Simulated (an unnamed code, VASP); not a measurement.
One calculation of Nb, two programs

Contents of INCAR:

```
SYSTEM = Nb
PREC     = Accurate       ! precision mode
ENCUT    = 520            ! plane-wave cutoff, eV
EDIFF    = 1E-7           ! SCF threshold, eV
ISMEAR   = -1             ! smearing method
SIGMA    = 0.08           ! smearing width, eV
LREAL    = .False.        ! projectors in reciprocal space
LASPH    = .True.         ! aspherical terms in the spheres
NELM     = 80             ! most SCF steps
ALGO     = Normal         ! electronic algorithm
ISIF     = 2              ! what is computed and relaxed
LWAVE    = .False.        ! write WAVECAR
LCHARG   = .False.        ! write CHGCAR
GGA      = PE             ! functional
NBANDS   = 20             ! bands
```

Contents of KPOINTS:

```
regular mesh
0
Gamma
  11 11 11
  0 0 0
```

File POSCAR:

```
Nb
1.0
    0.0000000000      2.9855314065      2.9855314065
    2.9855314065      0.0000000000      2.9855314065
    2.9855314065      2.9855314065      0.0000000000
Nb
2
Direct
    0.0000000000      0.0000000000      0.0000000000
    0.2500000000      0.2500000000      0.2500000000
```

Input for the unnamed code:

```yaml
crystal:
  lattice:
    - [0.0, 2.9855314065, 2.9855314065]
    - [2.9855314065, 0.0, 2.9855314065]
    - [2.9855314065, 2.9855314065, 0.0]
  atoms:
    - { symbol: Nb, position: [0.0, 0.0, 0.0] }
    - { symbol: Nb, position: [0.25, 0.25, 0.25] }
kpoints:
  mp_grid: { grid: [11, 11, 11] }
scf:
  occupations: { method: fermi_dirac, width: 0.08 }
hamiltonian:
  xc: pbe
  pseudopotentials: { kind: all_electron, lapw: { basis_error: 0.0005 } }
output:
  forces: true
  stress: true
  eigenvalues: true
```

Change from the starting cell: volume scaled by 1.03.

Alike in both runs: task single point; functional PBE; k mesh 11 × 11 × 11; occupations fermi-dirac, width 0.08 eV; no spin polarisation.

|  | VASP | unnamed code |
| --- | --- | --- |
| version | VASP 6.6.1 | unnamed code |
| potentials or method | VASP PAW PBE potentials, release 64 (Nb_sv), cutoff 520 eV | all-electron LAPW, scalar-relativistic |

The unnamed code gave:

| Item | Value |
| --- | --- |
| pressure (GPa) | -1.8 |

Which values does VASP return?

Pressure (GPa): -1.9.

The unnamed code ran all-electron here, and VASP with PAW potentials.
